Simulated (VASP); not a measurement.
# Si4Cl (I4/mmm) in VASP: further runs

The runs below take Si4Cl through single point, with PBE.

All numbers are computed with VASP 6.6.1; they aren't measurements. Logs are shortened: lines on timing, memory, paths and dates and some standing lists are left out, and cuts for length are marked.

## (1) The cell of the first run

The structure is tetragonal, space group I4/mmm (No. 139). The conventional cell has a = 4.655 Å, b = 4.655 Å, c = 9.950 Å, α = 90.00°, β = 90.00°, γ = 90.00°. Si (site symmetry mmm) has 2 Cl at 2.33 Å and 4 Si at 2.67 Å within 3.1 Å. Within 3.7 Å of Si (site symmetry 4mm) lie 5 Si at 2.62 to 2.67 Å and 5 Cl at 3.54 to 3.67 Å. Cl (site symmetry 4/mmm) has 4 Si at 2.33 Å within 3.1 Å.

The cell was generated, and may not be a known phase.

## (2) Single point, PBE

INCAR

```
SYSTEM = Si4Cl
ALGO = Normal
EDIFF = 1E-6
ENCUT = 500
GGA = PE
GGA_COMPAT = .False.
ISIF = 2
ISMEAR = 0
LASPH = .True.
LCHARG = .False.
LREAL = .False.
LWAVE = .False.
NBANDS = 20
NELM = 120
PREC = Accurate
SIGMA = 0.2
```

KPOINTS

```
k-points
0
Gamma
  5 5 5
  0 0 0
```

POSCAR

```
Si4Cl
1.0
   -2.3272799058      2.3272799058      4.9751456651
    2.3272799058     -2.3272799058      4.9751456651
    2.3272799058      2.3272799058     -4.9751456651
Si Cl
4 1
Direct
    0.5000000000      0.0000000000      0.5000000000
    0.0000000000      0.5000000000      0.5000000000
    0.3683389072      0.3683389072      0.0000000000
    0.6316610928      0.6316610928      0.0000000000
    0.0000000000      0.0000000000      0.0000000000
```

Potentials or basis: VASP PAW PBE potentials, release 64 (Si, Cl).

The run is started by

```sh
$ cat potpaw_PBE.64/Si/POTCAR potpaw_PBE.64/Cl/POTCAR > POTCAR
$ mpirun -np 1 vasp_std > vasp.out
```

OUTCAR:

```text
SYSTEM = Si4Cl
   EDIFF = 1E-6
   ENCUT = 500
   GGA = PE
   ISIF = 2
   ISMEAR = 0
   LASPH = .True.
   LREAL = .False.
   NELM = 120
   PREC = Accurate

 ion  position               nearest neighbor table
   1  0.500  0.000  0.500-   5 2.33   5 2.33   4 2.67   4 2.67   3 2.67   3 2.67
   2  0.000  0.500  0.500-   5 2.33   5 2.33   4 2.67   4 2.67   3 2.67   3 2.67
   3  0.368  0.368  0.000-   4 2.62   1 2.67   2 2.67   1 2.67   2 2.67
   4  0.632  0.632  0.000-   3 2.62   2 2.67   1 2.67   1 2.67   2 2.67
   5  0.000  0.000  0.000-   1 2.33   2 2.33   2 2.33   1 2.33

  LATTYP: Found a body centered tetragonal cell.
 ALAT       =     4.6545598116
 C/A-ratio  =     2.1377513090

  Lattice vectors:

 A1 = (  -2.3272799058,   2.3272799058,   4.9751456651)
 A2 = (   2.3272799058,  -2.3272799058,   4.9751456651)
 A3 = (   2.3272799058,   2.3272799058,  -4.9751456651)

Analysis of symmetry for initial positions (statically):
=====================================================================
 Subroutine PRICEL returns:
 Original cell was already a primitive cell.

 Routine SETGRP: Setting up the symmetry group for a
 body centered tetragonal supercell.

 Subroutine GETGRP returns: Found 16 space group operations
 (whereof 16 operations were pure point group operations)
 out of a pool of 16 trial point group operations.

The static configuration has the point symmetry D_4h.

Analysis of symmetry for dynamics (positions and initial velocities):
=====================================================================
 Subroutine PRICEL returns:
 Original cell was already a primitive cell.

 Routine SETGRP: Setting up the symmetry group for a
 body centered tetragonal supercell.

 Subroutine GETGRP returns: Found 16 space group operations
 (whereof 16 operations were pure point group operations)
 out of a pool of 16 trial point group operations.

The dynamic configuration has the point symmetry D_4h.

 Subroutine INISYM returns: Found 16 space group operations
 (whereof 16 operations are pure point group operations),
 and found     1 'primitive' translations

----------------------------------------------------------------------------------------

                                     Primitive cell

[... 86 lines left out ...]
   LASPH  =      T    aspherical Exc in radial PAW
   ENCUT  =  500.0 eV  36.75 Ry    6.06 a.u.  10.88 10.88 10.88*2*pi/ulx,y,z
   NELM   =    120;   NELMIN=  2; NELMDL= -5     # of ELM steps
   EDIFF  = 0.1E-05   stopping-criterion for ELM
   LREAL  =      F    real-space projection
   EDIFFG = 0.1E-04   stopping-criterion for IOM
   NSW    =      0    number of steps for IOM
   IBRION =     -1    ionic relax: 0-MD 1-quasi-New 2-CG
   NFREE  =      0    steps in history (QN), initial steepest desc. (CG)
   ISIF   =      2    stress and relaxation
   ISYM   =      2    0-nonsym 1-usesym 2-fastsym
   POTIM  = 0.5000    time-step for ionic-motion
   TEBEG  =    0.0;   TEEND  =   0.0 temperature during run
   PSTRESS=    0.0 pullay stress
   NELECT =      23.0000    total number of electrons
   NUPDOWN=      -1.0000    fix difference up-down
   EMIN   =  10.00;   EMAX   =-10.00  energy-range for DOS
   EFERMI =   0.00;   METHOD = LEGACY
   ISMEAR =     0;   SIGMA  =   0.20  broadening in eV -4-tet -1-fermi 0-gaus
   EFERMI_NEDOS =   21; number of points for ismear=-14 and -15
   IALGO  =     38    algorithm
   IMIX   =      4    mixing-type and parameters
     AMIX     =   0.40;   BMIX     =  1.00
     AMIX_MAG =   1.60;   BMIX_MAG =  1.00
  volume/ion in A,a.u.               =      21.56       145.48
  Fermi-wavevector in a.u.,A,eV,Ry     =   0.978280  1.848681 13.021203  0.957031
  Thomas-Fermi vector in A             =   2.109043
   LORBIT       =      0    0 simple, 1 ext, 2 COOP (PROOUT), +10 PAW based schemes
   GGA     = PE    functional components
   LHFCALC =     F    Hartree Fock is set to
   AEXX    =    0.0000 exact exchange contribution
   IVDW    =     0    specifies the selected vdW correction
   LEPSILON=     F    determine dielectric tensor
   LRPA    =     F    only Hartree local field effects (RPA)
 non-spin polarized calculation
 Gauss-broadening in eV      SIGMA  =   0.20
  energy-cutoff  :      500.00
  volume of cell :      107.79
 maximum number of plane-waves:      2771
 NGX is ok and might be reduce to    48
   NGX = 21   NGY = 21   NGZ = 21

 number of electron      22.9999999 magnetization

 Free energy of the ion-electron system (eV)
  ---------------------------------------------------
  ext. energy  EPLUGINS =         0.00000000
  ---------------------------------------------------
  free energy    TOTEN  =       -20.34660036 eV

  energy without entropy =      -20.32641745  energy(sigma->0) =      -20.33650891

 E-fermi :   5.2739     XC(G=0):  -9.2043

 val. band max:        5.1567056029   @ k =  -0.4000  -0.4000   0.2000
 cond. band min:       5.3376648993   @ k =   0.2000   0.0000   0.0000
 fundamental gap:      0.1809592964
 Fermi energy:         5.2738953614

 k-point     1 :       0.0000    0.0000    0.0000
  band No.  band energies     occupation
      1     -13.5245      2.00000
      2      -5.3104      2.00000
      3      -3.3596      2.00000
      4      -3.3596      2.00000
      5      -1.5130      2.00000
      6      -0.9091      2.00000
[... 403 lines left out ...]
     19       9.8650      0.00000
     20      10.8904      0.00000

------------------------ aborting loop because EDIFF is reached ----------------------------------------

  FORCE on cell =-STRESS in cart. coord.  units (eV):
  Direction    XX          YY          ZZ          XY          YZ          ZX
  --------------------------------------------------------------------------------------
  -------------------------------------------------------------------------------------
  Total        0.0449984      0.0449984      0.3440128      0.0000000      0.0000000     -0.0000000
  in kB        0.6688748      0.6688748      5.1135453      0.0000000      0.0000000     -0.0000000
  external PRESSURE =       2.1504316 kB  Pullay stress =       0.0000000 kB

 VOLUME and BASIS-vectors are now :
 -----------------------------------------------------------------------------
  energy-cutoff  :      500.00
  volume of cell :      107.79
      direct lattice vectors                 reciprocal lattice vectors
    -2.327279906  2.327279906  4.975145665     0.000000000  0.214843087  0.100499570
     2.327279906 -2.327279906  4.975145665     0.214843087  0.000000000  0.100499570
     2.327279906  2.327279906 -4.975145665     0.214843087  0.214843087  0.000000000

 POSITION                                       TOTAL-FORCE (eV/Angst)
 -----------------------------------------------------------------------------------
      0.00000      2.32728      0.00000        -0.000000     -0.000000     -0.000000
      2.32728      0.00000      0.00000        -0.000000     -0.000000     -0.000000
      0.00000      0.00000      3.66508         0.000000      0.000000      0.000490
      0.00000      0.00000      6.28521        -0.000000     -0.000000     -0.000490
      0.00000      0.00000      0.00000        -0.000000     -0.000000     -0.000000
 -----------------------------------------------------------------------------------
    total drift:                                0.000000      0.000000      0.000000

  FREE ENERGIE OF THE ION-ELECTRON SYSTEM (eV)
  ---------------------------------------------------
  free  energy   TOTEN  =       -20.3466003618 eV

  energy  without entropy=      -20.3264174534  energy(sigma->0) =      -20.33650891
```

Run time: 85 s. Hardware: 1 thread of Intel Xeon 8481C, shared host; peak memory 0.3 GiB.

What came out:

| Item | Value |
| --- | --- |
| Free energy | -20.3466 eV |
| Pressure | 0.2 GPa |
| Band gap on the k mesh | zero (an odd number of electrons rules out a gap without spin polarisation) |

Caveat: an odd number of electrons without spin polarisation forces a metal; a magnetic or distorted state may lie lower.

## (3) Single point, PBE

This run uses another cell than the first one, of 21.65 Å³/atom.

INCAR

```
PREC     = Accurate       # precision mode
ENCUT    = 500            # plane-wave cutoff, eV
EDIFF    = 1E-6           # SCF threshold, eV
ISMEAR   = 0              # smearing method
SIGMA    = 0.2            # smearing width, eV
LREAL    = F              # projectors in reciprocal space
LASPH    = T              # aspherical terms in the spheres
NELM     = 120            # most SCF steps
ALGO     = Normal         # electronic algorithm
ISIF     = 2              # what is computed and relaxed
LWAVE    = F              # write WAVECAR
LCHARG   = F              # write CHGCAR
GGA      = PE             # functional
NBANDS   = 20             # bands
GGA_COMPAT= F
```

KPOINTS

```
regular mesh
0
Gamma
  5 5 5
```

POSCAR

```
Si4Cl
1.0
   -2.3582948795      2.3582948795      4.8662168427
    2.3582948795     -2.3582948795      4.8662168427
    2.3582948795      2.3582948795     -4.8662168427
Si Cl
4 1
Direct
    0.3713101108      0.8713101108      0.5000000000
    0.1286898892      0.6286898892      0.5000000000
    0.6286898892      0.1286898892      0.5000000000
    0.8713101108      0.3713101108      0.5000000000
    0.5000000000      0.5000000000      0.0000000000
```

Potentials or basis: VASP PAW PBE potentials, release 64 (Si, Cl).

The run is started by

```sh
$ cat potpaw_PBE.64/Si/POTCAR potpaw_PBE.64/Cl/POTCAR > POTCAR
$ mpirun -np 1 vasp_std > vasp.out
```

It took 63 s on 1 thread of Intel Xeon 8481C, shared host; peak memory 0.3 GiB.

Results (log left out):

- Free energy: -18.2260 eV
- Pressure: 0.4 GPa
- Largest force: 0.017 eV/Å
- Band gap on the k mesh: zero (an odd number of electrons rules out a gap without spin polarisation)

Forces in eV/Å, atoms in the order of the input:
```
Si   0.000  0.000 -0.017
Si   0.000  0.000  0.017
Si   0.000  0.000  0.017
Si   0.000  0.000 -0.017
Cl   0.000  0.000  0.000
```

Stress tensor (GPa, compression positive):
```
0.59 0.00 0.00
0.00 0.59 0.00
0.00 0.00 0.04
```

Levels at points of the mesh, in eV from the Fermi level:
```
           k point  band 9  band 10  band 11  band 12  band 13  band 14
(0.00, 0.00, 0.00)   -2.20    -2.07    -2.07     0.47     0.47     3.53
```

Caveat: an odd number of electrons without spin polarisation forces a metal; a magnetic or distorted state may lie lower.

The gap in the log of VASP goes by the Fermi energy; the results here count the filled bands.